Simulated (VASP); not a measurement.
A run of VASP 6.6.1:

Contents of INCAR:

```
SYSTEM = TiSi18N24
  PREC = Accurate
  ENCUT = 520
  EDIFF = 1E-6
  ISMEAR = -1
  SIGMA = 0.01
  LREAL = Auto
  LASPH = .TRUE.
  NELM = 120
  ALGO = Normal
  ISIF = 2
  LWAVE = .FALSE.
  LCHARG = .TRUE.
  GGA = PE
  LELF = .TRUE.
  LVHAR = .TRUE.
  NBANDS = 129
  NELECT = 202.0
  GGA_COMPAT = .FALSE.
  ISYM = -1
```

The input KPOINTS:

```
explicit points
1
Reciprocal
  0.25000000   0.25000000   0.25000000 1
```

POSCAR

```
TiSi18N24
1.0
    7.6633883341      0.0000000029      0.0000000000
   -3.8316941696      6.6366889750      0.0000000000
    0.0000000000      0.0000000000      8.7784169900
Si N Ti
18 24 1
Direct
    0.2308012717      0.8242455900      0.2485584769
    0.4057004356      0.2307769084      0.0854888906
    0.8230926054      0.5918608365      0.0850844102
    0.1749206444      0.4070863442      0.2485904003
    0.5923104424      0.7681711909      0.2481688214
    0.7672520714      0.1747199781      0.0851183013
    0.2347947306      0.8259909299      0.5804325902
    0.4057484230      0.2299280485      0.4148102702
    0.8224330804      0.5921658821      0.4143294195
    0.1728274352      0.4092465028      0.5805906277
    0.5894596331      0.7636993338      0.5798747968
    0.7683377901      0.1754148631      0.4144541834
    0.2296648697      0.8235296829      0.9192206003
    0.4085775307      0.2352509310      0.7537879444
    0.8251952037      0.5896924511      0.7530999455
    0.1755854405      0.4067816053      0.9193308367
    0.5922440773      0.7690083063      0.9188606692
    0.7632176480      0.1729290772      0.7532575551
    0.3329125567      0.6667840047      0.2492258900
    0.6651113895      0.3321785335      0.0844121423
    0.9682068274      0.6690102366      0.2508301357
    0.2976102269      0.9694569972      0.0828728869
    0.6694985219      0.7000221563      0.0823510637
    0.3284831598      0.2988897904      0.2513140781
    0.0298459725      0.3299690103      0.0828452645
    0.7004281027      0.0294947540      0.2507954943
    0.3326155196      0.6667295049      0.5857801269
    0.6652090023      0.3321899365      0.4215964738
    0.9684758889      0.6848503567      0.5844824027
    0.3017281506      0.9694319785      0.4162159031
    0.6655037650      0.6960923816      0.4156411206
    0.3129445608      0.2836361450      0.5853490001
    0.0299590129      0.3341992958      0.4160783071
    0.7165607746      0.0292374263      0.5845658818
    0.3327762219      0.6667404060      0.9120837379
    0.6654113997      0.3322099465      0.7479602522
    0.9680374452      0.6647911203      0.9176017205
    0.2814646801      0.9696962910      0.7491184387
    0.6850884092      0.7153343165      0.7483385564
    0.3325015861      0.3028158054      0.9180112226
    0.0295178289      0.3140927727      0.7492084676
    0.6962997894      0.0295084321      0.9174755733
   -0.0010084556     -0.0005498477      0.6668894446
```

Potentials or basis: VASP PAW PBE potentials, release 64 (Si, N, Ti_sv).

Run with:

```sh
$ cat potpaw_PBE.64/Si/POTCAR potpaw_PBE.64/N/POTCAR potpaw_PBE.64/Ti_sv/POTCAR > POTCAR
$ mpirun -np 1 vasp_std > vasp.out
```

Hardware: 1 thread of Intel Xeon 8259CL, with other jobs on the host.

Estimate the wall time of this run.

Run time: 10 min on 1 thread of Intel Xeon 8259CL, on a shared host, peak memory 0.57 GiB. Counts: scf iterations 36, k points 1.
